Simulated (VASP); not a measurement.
# Ga (P2_1/m) in VASP: settings compared

Aim: see how the results for Ga move with the level of theory and the settings. Levels: HSE06, r2SCANh. Tasks: single point.

Everything below comes from runs of VASP 6.6.1. Logs are shortened: lines on timing, memory, paths and dates and some standing lists are left out, and cuts for length are marked.

## 1. The cell of the first run

Symmetry: P2_1/m, No. 11, monoclinic system. Conventional cell: a = 2.778 Å, b = 3.282 Å, c = 4.210 Å, α = 90.00°, β = 108.61°, γ = 90.00°. Ga (site symmetry m) has 10 Ga at 2.71 to 3.28 Å within 3.6 Å.

## 2. Single point, HSE06, non-collinear spin, zero start, spin-orbit coupling

POSCAR

```
Ga
1.0
    2.7784220849      0.0000000000      0.0000000000
    0.0000000000      3.2816087900      0.0000000000
   -1.3434310986      0.0000000000      3.9902731763
Ga
2
Direct
    0.1345962700      0.7500000000      0.7701668300
    0.8654037300      0.2500000000      0.2298331700
```

INCAR.step1

```
SYSTEM = Ga
PREC     = Accurate       ! precision mode
ENCUT    = 520            ! plane-wave cutoff, eV
EDIFF    = 1E-5           ! SCF threshold, eV
ISMEAR   = -1             ! smearing method
SIGMA    = 0.05           ! smearing width, eV
LREAL    = .FALSE.        ! projectors in reciprocal space
LASPH    = .TRUE.         ! aspherical terms in the spheres
NELM     = 150            ! most SCF steps
ALGO     = Normal         ! electronic algorithm
ISIF     = 2              ! what is computed and relaxed
LWAVE    = .TRUE.         ! write WAVECAR
MAGMOM   = 0 0 0 0 0 0    ! initial moments
LORBIT   = 11             ! projections on sites
LSORBIT  = .TRUE.         ! spin-orbit coupling
GGA_COMPAT= .FALSE.      
LORBMOM  = .TRUE.       
NBANDS   = 38             ! bands
GGA      = PE             ! functional
KPAR     = 2
```

INCAR.step2

```
SYSTEM = Ga
PREC     = Accurate       ! precision mode
ENCUT    = 520            ! plane-wave cutoff, eV
EDIFF    = 1E-6           ! SCF threshold, eV
ISMEAR   = -1             ! smearing method
SIGMA    = 0.05           ! smearing width, eV
LREAL    = .FALSE.        ! projectors in reciprocal space
LASPH    = .TRUE.         ! aspherical terms in the spheres
NELM     = 150            ! most SCF steps
ALGO     = Normal         ! electronic algorithm
ISIF     = 2              ! what is computed and relaxed
LWAVE    = .FALSE.        ! write WAVECAR
LCHARG   = .TRUE.         ! write CHGCAR
MAGMOM   = 0 0 0 0 0 0    ! initial moments
LORBIT   = 11             ! projections on sites
LSORBIT  = .TRUE.         ! spin-orbit coupling
GGA_COMPAT= .FALSE.      
LORBMOM  = .TRUE.       
GGA      = PE             ! functional
LHFCALC  = .TRUE.         ! exact exchange
HFSCREEN = 0.2079         ! screening, 1/A
PRECFOCK = Normal       
LVHAR    = .TRUE.       
NBANDS   = 38             ! bands
ISTART   = 1            
KPAR     = 2
```

KPOINTS

```
regular mesh
0
G
  4 4 3
  0 0 0
```

Potentials or basis: VASP PAW PBE potentials, release 64 (Ga_d).

Started as:

```
cat potpaw_PBE.64/Ga_d/POTCAR > POTCAR
cp INCAR.step1 INCAR
mpirun -np 2 vasp_ncl > vasp.out
cp INCAR.step2 INCAR
mpirun -np 2 vasp_ncl > vasp.out
```

OUTCAR:

```text
SYSTEM = Ga
   PREC = Accurate
   ENCUT = 520
   EDIFF = 1E-6
   ISMEAR = -1
   LREAL = .FALSE.
   LASPH = .TRUE.
   NELM = 150
   ISIF = 2
   LORBIT = 11
   LSORBIT = .TRUE.
   GGA = PE
   LHFCALC = .TRUE.
   HFSCREEN = 0.2079
   PRECFOCK = Normal
   ISTART = 1

 ion  position               nearest neighbor table
   1  0.135  0.750  0.770-   2 2.71   2 2.71   2 2.81   2 2.81   2 2.84   2 2.84
   2  0.865  0.250  0.230-   1 2.71   1 2.71   1 2.81   1 2.81   1 2.84   1 2.84

  LATTYP: Found a simple monoclinic cell.
 ALAT       =     2.7784220849
 B/A-ratio  =     1.1811052064
 C/A-ratio  =     1.5153762184
 COS(beta)  =    -0.3190778872

  Lattice vectors:

 A1 = (   2.7784220849,   0.0000000000,   0.0000000000)
 A2 = (   0.0000000000,   3.2816087900,   0.0000000000)
 A3 = (  -1.3434310986,   0.0000000000,   3.9902731763)

Analysis of symmetry for initial positions (statically):
=====================================================================
 Subroutine PRICEL returns:
 Original cell was already a primitive cell.

 Routine SETGRP: Setting up the symmetry group for a
 simple monoclinic supercell.

 Subroutine GETGRP returns: Found  4 space group operations
 (whereof  2 operations were pure point group operations)
 out of a pool of  4 trial point group operations.

The static configuration has the point symmetry S_2 .
 The point group associated with its full space group is C_2h.

Analysis of symmetry for dynamics (positions and initial velocities):
=====================================================================
 Subroutine PRICEL returns:
 Original cell was already a primitive cell.

 Routine SETGRP: Setting up the symmetry group for a
 simple monoclinic supercell.

 Subroutine GETGRP returns: Found  4 space group operations
 (whereof  2 operations were pure point group operations)
 out of a pool of  4 trial point group operations.

The dynamic configuration has the point symmetry S_2 .
 The point group associated with its full space group is C_2h.

Analysis of structural, dynamic, and magnetic symmetry:
=====================================================================
 Subroutine PRICEL returns:
 Original cell was already a primitive cell.

 Routine SETGRP: Setting up the symmetry group for a
 simple monoclinic supercell.

 Subroutine GETGRP returns: Found  4 space group operations
 (whereof  2 operations were pure point group operations)
 out of a pool of  4 trial point group operations.

The overall configuration has the point symmetry S_2 .
 The point group associated with its full space group is C_2h.

 Subroutine INISYM returns: Found  4 space group operations
 (whereof  2 operations are pure point group operations),
 and found     1 'primitive' translations

----------------------------------------------------------------------------------------

                                     Primitive cell

  volume of cell :      36.3821

  direct lattice vectors                    reciprocal lattice vectors
     2.778422085  0.000000000  0.000000000     0.359916517  0.000000000  0.121175424
     0.000000000  3.281608790  0.000000000     0.000000000  0.304728584  0.000000000
    -1.343431099  0.000000000  3.990273176     0.000000000  0.000000000  0.250609408

  length of vectors
     2.778422085  3.281608790  4.210354752     0.379767538  0.304728584  0.250609408

  position of ions in fractional coordinates (direct lattice)
     0.134596270  0.750000000  0.770166830
     0.865403730  0.250000000  0.229833170

  ion indices of the primitive-cell ions
   primitive index   ion index
                 1           1
                 2           2

----------------------------------------------------------------------------------------

 KPOINTS: regular mesh

Automatic generation of k-mesh.
 Grid dimensions read from file:
 generate k-points for:    4    4    3

[... 107 lines left out ...]

 number of electron      26.0000010 magnetization      -0.0000000      0.0000004     -0.0000002

 Free energy of the ion-electron system (eV)
  ---------------------------------------------------
  ext. energy  EPLUGINS =         0.00000000
  ---------------------------------------------------
  free energy    TOTEN  =        -6.67958580 eV

  energy without entropy =       -6.67482731  energy(sigma->0) =       -6.67720656

 E-fermi :   6.1851     XC(G=0):  -9.1609

 val. band max:        6.1204473383   @ k =   0.2500   0.0000   0.3333
 cond. band min:       6.2691242179   @ k =   0.5000   0.0000  -0.0000
 fundamental gap:      0.1486768796
 Fermi energy:         6.1851217421

 k-point     1 :       0.0000    0.0000    0.0000
  band No.  band energies     occupation
      1     -12.3905      1.00000
      2     -12.3905      1.00000
      3     -12.3835      1.00000
      4     -12.3835      1.00000
      5     -12.3584      1.00000
      6     -12.3584      1.00000
[... 850 lines left out ...]
     37      16.2696      0.00000
     38      16.2728      0.00000

------------------------ aborting loop because EDIFF is reached ----------------------------------------

  FORCE on cell =-STRESS in cart. coord.  units (eV):
  Direction    XX          YY          ZZ          XY          YZ          ZX
  --------------------------------------------------------------------------------------
  -------------------------------------------------------------------------------------
  Total       -1.6255434      1.2456919      0.7725573      0.0000000      0.0000000      0.2077737
  in kB      -71.5849123     54.8571892     34.0215126      0.0000000      0.0000000      9.1498391
  external PRESSURE =       5.7645965 kB  Pullay stress =       0.0000000 kB

 VOLUME and BASIS-vectors are now :
 -----------------------------------------------------------------------------
  energy-cutoff  :      520.00
  volume of cell :       36.38
      direct lattice vectors                 reciprocal lattice vectors
     2.778422085  0.000000000  0.000000000     0.359916517  0.000000000  0.121175424
     0.000000000  3.281608790  0.000000000     0.000000000  0.304728584  0.000000000
    -1.343431099  0.000000000  3.990273176     0.000000000  0.000000000  0.250609408

 POSITION                                       TOTAL-FORCE (eV/Angst)
 -----------------------------------------------------------------------------------
     -0.66070      2.46121      3.07318        -0.040416      0.000000      0.197541
      2.09569      0.82040      0.91710         0.040416      0.000000     -0.197541
 -----------------------------------------------------------------------------------
    total drift:                               -0.000008      0.000000     -0.000016

  FREE ENERGIE OF THE ION-ELECTRON SYSTEM (eV)
  ---------------------------------------------------
  free  energy   TOTEN  =        -6.6795858047 eV

  energy  without entropy=       -6.6748273091  energy(sigma->0) =       -6.67720656

 orbital moment (x)

 # of ion     p       d       tot
 ----------------------------------------
  1         0.000  -0.000  -0.000
  2        -0.000   0.000   0.000
 ----------------------------------------
            0.000   0.000   0.000

 orbital moment (y)

 # of ion     p       d       tot
 ----------------------------------------
  1        -0.000  -0.000  -0.000
  2        -0.000  -0.000  -0.000
 ----------------------------------------
           -0.000  -0.000  -0.000

 orbital moment (z)

 # of ion     p       d       tot
 ----------------------------------------
  1        -0.000  -0.000  -0.000
  2         0.000  -0.000   0.000
 ----------------------------------------
            0.000  -0.000  -0.000

 Spin-Orbit-Coupling matrix elements

 Ion:    1  E_soc:     -0.0100520
 l=   1
     0.0000000    -0.0009135    -0.0009249
    -0.0009135     0.0000000    -0.0009490
    -0.0009249    -0.0009490     0.0000000
 l=   2
     0.0000000    -0.0001477     0.0000000    -0.0001510    -0.0005912
    -0.0001477     0.0000000    -0.0004461    -0.0001493    -0.0001487
     0.0000000    -0.0004461     0.0000000    -0.0004546     0.0000000
    -0.0001510    -0.0001493    -0.0004546     0.0000000    -0.0001499
    -0.0005912    -0.0001487     0.0000000    -0.0001499     0.0000000
 l=   3
     0.0000000     0.0000000     0.0000000     0.0000000     0.0000000     0.0000000     0.0000000
     0.0000000     0.0000000     0.0000000     0.0000000     0.0000000     0.0000000     0.0000000
     0.0000000     0.0000000     0.0000000     0.0000000     0.0000000     0.0000000     0.0000000
     0.0000000     0.0000000     0.0000000     0.0000000     0.0000000     0.0000000     0.0000000
     0.0000000     0.0000000     0.0000000     0.0000000     0.0000000     0.0000000     0.0000000
     0.0000000     0.0000000     0.0000000     0.0000000     0.0000000     0.0000000     0.0000000
     0.0000000     0.0000000     0.0000000     0.0000000     0.0000000     0.0000000     0.0000000

 Ion:    2  E_soc:     -0.0100520
 l=   1
     0.0000000    -0.0009135    -0.0009249
    -0.0009135     0.0000000    -0.0009490
    -0.0009249    -0.0009490     0.0000000
 l=   2
     0.0000000    -0.0001477     0.0000000    -0.0001510    -0.0005912
    -0.0001477     0.0000000    -0.0004461    -0.0001493    -0.0001487
     0.0000000    -0.0004461     0.0000000    -0.0004546     0.0000000
    -0.0001510    -0.0001493    -0.0004546     0.0000000    -0.0001499
    -0.0005912    -0.0001487     0.0000000    -0.0001499     0.0000000
 l=   3
     0.0000000     0.0000000     0.0000000     0.0000000     0.0000000     0.0000000     0.0000000
     0.0000000     0.0000000     0.0000000     0.0000000     0.0000000     0.0000000     0.0000000
     0.0000000     0.0000000     0.0000000     0.0000000     0.0000000     0.0000000     0.0000000
     0.0000000     0.0000000     0.0000000     0.0000000     0.0000000     0.0000000     0.0000000
     0.0000000     0.0000000     0.0000000     0.0000000     0.0000000     0.0000000     0.0000000
     0.0000000     0.0000000     0.0000000     0.0000000     0.0000000     0.0000000     0.0000000
     0.0000000     0.0000000     0.0000000     0.0000000     0.0000000     0.0000000     0.0000000

 total charge

# of ion       s       p       d       tot
------------------------------------------
    1        0.957   0.637   9.974  11.567
    2        0.957   0.637   9.974  11.567
--------------------------------------------------
tot          1.914   1.274  19.948  23.135

 magnetization (x)

# of ion       s       p       d       tot
------------------------------------------
    1        0.000   0.000   0.000   0.000
    2        0.000   0.000   0.000   0.000
--------------------------------------------------
tot          0.000   0.000   0.000   0.000

 magnetization (y)

# of ion       s       p       d       tot
------------------------------------------
    1        0.000   0.000   0.000   0.000
    2        0.000   0.000   0.000   0.000
--------------------------------------------------
tot          0.000   0.000   0.000   0.000

 magnetization (z)

# of ion       s       p       d       tot
------------------------------------------
    1        0.000   0.000   0.000   0.000
    2        0.000   0.000   0.000   0.000
--------------------------------------------------
tot          0.000   0.000   0.000   0.000
```

Run time: 60 min. Hardware: 2 MPI ranks of Intel Xeon Platinum 8488C (Sapphire Rapids), shared host; peak memory 0.36 GiB.

Results:

```yaml
Free_energy: -6.6796 eV
Pressure: 0.6 GPa
Largest_force: 0.202 eV/Å
Net_moment: 0.00 μB per cell
Valence_electrons_inside_the_program's_atomic_spheres: Ga 11.57
```

Forces in eV/Å, atoms in the order of the input:
```
Ga  -0.040  0.000  0.198
Ga   0.040  0.000 -0.198
```

Moments on the atoms (μB; x, y, z):
```
Ga  0.00 0.00 0.00
Ga  0.00 0.00 0.00
```

Caveat: the k points lie up to 0.60 Å⁻¹ apart; the PAW data sets were made with another functional, which shifts forces and pressure a little.

## 3. Single point, r2SCANh

POSCAR is that of step 2.

INCAR.step1

```
SYSTEM = Ga
PREC = Accurate
ENCUT = 520
EDIFF = 1E-5
ISMEAR = -1
SIGMA = 0.05
LREAL = .FALSE.
LASPH = .TRUE.
NELM = 100
ALGO = Normal
ISIF = 2
LWAVE = .TRUE.
LCHARG = .FALSE.
GGA = PE
NBANDS = 20
```

INCAR.step2

```
SYSTEM = Ga
PREC = Accurate
ENCUT = 520
EDIFF = 1E-6
ISMEAR = -1
SIGMA = 0.05
LREAL = .FALSE.
LASPH = .TRUE.
NELM = 100
ALGO = Normal
ISIF = 2
LWAVE = .FALSE.
LCHARG = .FALSE.
METAGGA = R2SCAN
LHFCALC = .TRUE.
AEXX = 0.1
LMIXTAU = .TRUE.
PRECFOCK = Normal
ISTART = 1
NBANDS = 20
```

KPOINTS

```
regular mesh
0
G
  5 4 4
  0 0 0
```

Potentials or basis: VASP PAW PBE potentials, release 64 (Ga_d).

Started as:

```
cat potpaw_PBE.64/Ga_d/POTCAR > POTCAR
cp INCAR.step1 INCAR
mpirun -np 1 vasp_std > vasp.out
cp INCAR.step2 INCAR
mpirun -np 1 vasp_std > vasp.out
```

Wall time 24 min (1 thread of AMD EPYC 9R45 (Zen 5), shared host); peak memory 0.15 GiB.

The run converged. Its results:

| Item | Value |
| --- | --- |
| Free energy | -21.8452 eV |
| Pressure | -0.1 GPa |
| Largest force | 0.049 eV/Å |
| Band gap on the k mesh | zero (bands 13 and 14 overlap by 9.48 eV) |

Forces in eV/Å, atoms in the order of the input:
```
Ga   0.022  0.000  0.043
Ga  -0.022  0.000 -0.043
```

Stress tensor (GPa, compression positive):
```
 0.27  0.00 -0.43
 0.00  3.81  0.00
-0.43  0.00 -4.38
```

Levels at points of the mesh, in eV from the Fermi level:
```tsv
k point	band 9	band 10	band 11	band 12	band 13	band 14	band 15	band 16	band 17	band 18
(0.00, 0.00, 0.00)	-16.61	-16.47	-12.72	-2.59	-1.54	2.07	6.22	10.12	11.30	11.70
(0.00, 0.50, 0.00)	-16.53	-16.53	-8.81	-8.81	1.91	1.91	3.17	3.17	12.65	12.65
(0.00, 0.00, 0.50)	-16.57	-16.53	-10.54	-9.53	4.45	5.62	6.88	7.10	7.95	11.75
(0.00, 0.50, 0.50)	-16.61	-16.61	-6.80	-6.80	-5.03	-5.03	11.77	11.77	13.29	13.29
```

Caveat: the k points lie up to 0.48 Å⁻¹ apart, too coarse for converged energies and pressures of a metal; the PAW data sets were made with another functional, which shifts forces and pressure a little.

The gap in the log of VASP goes by the Fermi energy; the results here count the filled bands.